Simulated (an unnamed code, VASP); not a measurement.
## One calculation of SnO2, two programs

Contents of INCAR:

```
PREC = Accurate ; ENCUT = 520
EDIFF = 1E-6 ; ISMEAR = -1
SIGMA = 0.05 ; LREAL = False
LASPH = True ; NELM = 120
ALGO = Normal ; ISIF = 2
LWAVE = False ; LCHARG = False
LDIPOL = True ; IDIPOL = 3
DIPOL = 0.5 0.5 0.312 ; GGA = PE
NBANDS = 20 ; GGA_COMPAT = False
NELMDL = -8
```

The input KPOINTS:

```
Automatic mesh
0
Gamma
  6 6 1
```

File POSCAR:

```
SnO2
1.0
    3.0620983143      0.0000000000      0.0000000000
   -1.5310491572      2.6518549290      0.0000000000
    0.0000000000      0.0000000000     28.8864204808
Sn O
1 2
Direct
    0.3333333333      0.6666666667      0.3115650832
    0.6666666667      0.3333333333      0.3533667837
    0.6666666667      0.3333333333      0.2697633827
```

Input for the unnamed code:

```yaml
crystal:
  lattice:
    - [3.0620983143, 0.0, 0.0]
    - [-1.5310491572, 2.651854929, 0.0]
    - [0.0, 0.0, 28.8864204808]
  atoms:
    - { symbol: Sn, position: [0.3333333333, 0.6666666667, 0.3115650832] }
    - { symbol: O, position: [0.6666666667, 0.3333333333, 0.3533667837] }
    - { symbol: O, position: [0.6666666667, 0.3333333333, 0.2697633827] }
  periodic: [true, true, false]
kpoints:
  mp_grid: { grid: [6, 6, 1] }
hamiltonian:
  xc: pbe
scf:
  occupations: { method: fermi_dirac, width: 0.05 }
  n_extra_bands: 4
output:
  forces: true
  stress: true
  eigenvalues: true
```

Alike in both runs: task single point; functional PBE; k mesh 6 × 6 × 1; occupations fermi-dirac, width 0.05 eV; no spin polarisation.

|  | VASP | unnamed code |
| --- | --- | --- |
| version | VASP 6.6.1 | unnamed code |
| potentials or method | VASP PAW PBE potentials, release 64 (Sn_d, O) | plane waves |
| plane-wave cutoff (eV) | 520 | 420 |
| valence electrons in the cell | 26 | 26 |

The unnamed code gave:

| Quantity | Value |
| --- | --- |
| rms of the force components (eV/Å) | 0.305 |

**Question.** What did VASP give for the same quantities?

**Answer.** rms of the force components (eV/Å): 0.340.

Atom by atom the forces differ by 0.035 eV/Å (rms over components).

How long it took:

- unnamed code: 1.4 s of wall time on 4 threads of an Arm Neoverse V1, started by `dft run input.yaml --threads 4 --pin off --max-ram 4608MiB --backend cpu --events-out ev --progress --plain --runs-dir out`.

Each time is that of a single run on a host shared with other jobs, which can slow it. A run may also have computed things that aren't shown. The unnamed code was a development build.
